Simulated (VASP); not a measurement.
**AgH16O8F: single point with PBE+D3(BJ)**

AgH16O8F:

```xyz
26
Lattice="6.7853 0.0000 0.0000 0.0000 6.7853 0.0000 0.0000 0.0000 6.7853" Properties=species:S:1:pos:R:3 pbc="T T T"
O     2.3021    5.2555    1.3801
O     6.0641    1.6725    3.5717
O     5.4621    5.6820    4.5470
O     3.5989    1.0091    3.2036
O     4.4948    7.0721   -0.2321
O     1.8452    3.4210    4.0612
O     0.9685    0.8464    1.5816
O     4.0410    3.0553    5.6212
H     1.8072    5.0298    0.5300
H     2.1878    4.4908    1.9870
H     6.7747    1.8536    4.1832
H     6.4321    1.4926    2.6996
H     6.3463    5.7601    4.9943
H     5.4165    6.1290    3.6950
H     4.3376    1.5455    3.5481
H     3.0433    1.5259    2.6034
H     4.4468    6.5556    0.6036
H     4.8198    6.4054   -0.8573
H     2.7190    3.3367    4.5946
H     1.5364    4.2498    4.5076
H     0.5688    0.9231    0.6975
H     1.3118   -0.0536    1.5692
H     4.8124    3.3667    5.1652
H     4.1934    2.1313    5.9317
Ag    2.3410    0.1163    4.7808
F     0.8596    5.7291    5.8874
```

```yaml
Program: VASP 6.6.1
Task: single point
Functional: PBE
Dispersion: D3(BJ)
Potentials_or_basis: VASP PAW PBE potentials, release 64 (O, H, Ag, F)
Cutoff: 520 eV
k_mesh: 1 × 1 × 1
Occupations: fermi-dirac, width 0.05 eV
Spin: no spin polarisation
Dipole_correction: no
Further_INCAR_settings: ALGO = Normal; EDIFF = 1e-06; NBANDS = 60
```

The pressure is 0.0 GPa and the largest force is 1.665 eV/Å. The dispersion energy per atom is -0.040 eV.

Forces on the atoms (eV/Å):
```
O   -0.519 -0.487 -0.626
O   -1.568  0.204  0.522
O   -0.656 -1.029  0.441
O   -0.787 -0.914  0.052
O   -0.373  0.363  1.380
O    1.022  0.689  0.935
O   -0.646  1.322 -0.201
O   -1.240 -0.561  0.699
H    0.493  0.307  0.775
H   -0.025  0.175 -0.040
H    0.871  0.385  0.172
H    0.998 -0.221 -0.588
H    0.415  0.105 -0.361
H    0.348  0.385 -0.048
H    0.703  0.330  0.011
H   -0.280  0.261 -0.180
H   -0.415  0.500 -0.153
H    0.398 -0.387 -1.253
H   -0.701 -0.458 -0.555
H   -0.473 -0.312 -0.267
H   -0.021  0.077 -0.103
H    0.705 -1.333  0.197
H    1.189  0.456 -0.589
H    0.202  0.185  0.000
Ag  -0.132 -0.191  0.045
F    0.492  0.147 -0.263
```

Stress tensor (GPa, compression positive):
```
 0.69 -0.54 -0.87
-0.54 -0.14  0.89
-0.87  0.89 -0.47
```

Levels at points of the mesh, in eV from the Fermi level:
```tsv
k point	band 37	band 38	band 39	band 40	band 41	band 42	band 43	band 44	band 45	band 46
(0.00, 0.00, 0.00)	-2.05	-2.01	-1.95	-1.86	-1.23	2.06	4.63	5.17	5.83	6.15
```

Run time: 26 s on 1 thread of AMD EPYC 7R13 Processor (Zen 3), with other jobs on the host, peak memory 0.3 GiB.

Caveat: the k points lie up to 0.93 Å⁻¹ apart, too coarse for converged energies, forces and pressures.
